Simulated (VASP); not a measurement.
Input of a VASP 6.6.1 run:

Contents of INCAR:

```
PREC     = Accurate       # precision mode
ENCUT    = 600            # plane-wave cutoff, eV
EDIFF    = 1E-6           # SCF threshold, eV
ISMEAR   = 0              # smearing method
SIGMA    = 0.1            # smearing width, eV
LREAL    = False          # projectors in reciprocal space
LASPH    = True           # aspherical terms in the spheres
NELM     = 100            # most SCF steps
ALGO     = Normal         # electronic algorithm
ISIF     = 3              # what is computed and relaxed
LWAVE    = False          # write WAVECAR
LCHARG   = False          # write CHGCAR
GGA      = PE             # functional
IBRION   = 2              # ionic algorithm
NSW      = 90             # ionic steps
EDIFFG   = -0.04          # ionic threshold
```

The input KPOINTS:

```
regular mesh
0
Gamma
  4 4 4
```

POSCAR

```
Sn2Bi2S
1.0
    4.4712551500      0.0000000000      0.0000000000
    0.0000000000      4.4712551500      0.0000000000
    0.0000000000      0.0000000000      7.1761852600
Sn Bi S
2 2 1
Direct
    0.5000000000      0.0000000000      0.0000000000
    0.0000000000      0.5000000000      0.0000000000
    0.5000000000      0.5000000000      0.6649608700
    0.5000000000      0.5000000000      0.3350391300
    0.5000000000      0.5000000000      0.0000000000
```

Potentials or basis: VASP PAW PBE potentials, release 64 (Sn_d, Bi_d, S).

Launch:

```sh
$ cat potpaw_PBE.64/Sn_d/POTCAR potpaw_PBE.64/Bi_d/POTCAR potpaw_PBE.64/S/POTCAR > POTCAR
$ mpirun -np 1 vasp_std > vasp.out
```

Task: Estimate the space group after relaxing (to 0.1 Å).

Result: P4/mmm (No. 123).

Task: Estimate the relaxed volume.

Result: 50.58 Å³/atom.

Task: What does it give for the relaxed cell?

Result: a = 5.427 Å, b = 5.427 Å, c = 8.587 Å, α = 90.00°, β = 90.00°, γ = 90.00°.

Task: What does it give for the band gap on the k mesh?

Result: Zero (bands 32 and 33 overlap by 1.72 eV).

Final structure:
```
CELL_PARAMETERS angstrom
5.42668 0.00000 0.00000
0.00000 5.42668 0.00000
0.00000 0.00000 8.58724
ATOMIC_POSITIONS crystal
Sn 0.50000 0.00000 0.00000
Sn 0.00000 0.50000 0.00000
Bi 0.50000 0.50000 0.66660
Bi 0.50000 0.50000 0.33340
S 0.50000 0.50000 0.00000
```

Caveat: the volume moved by over 15 % at a fixed basis, so the end points are rough; spin-orbit coupling is left out, which moves the levels of the heavy elements.

Cost: the PBE cell relaxation behind this (5 atoms in its input) took 17 min of wall time on one MPI rank of Intel Xeon Platinum 8259CL (Skylake/Cascade Lake). The host was shared, so the time is rough.
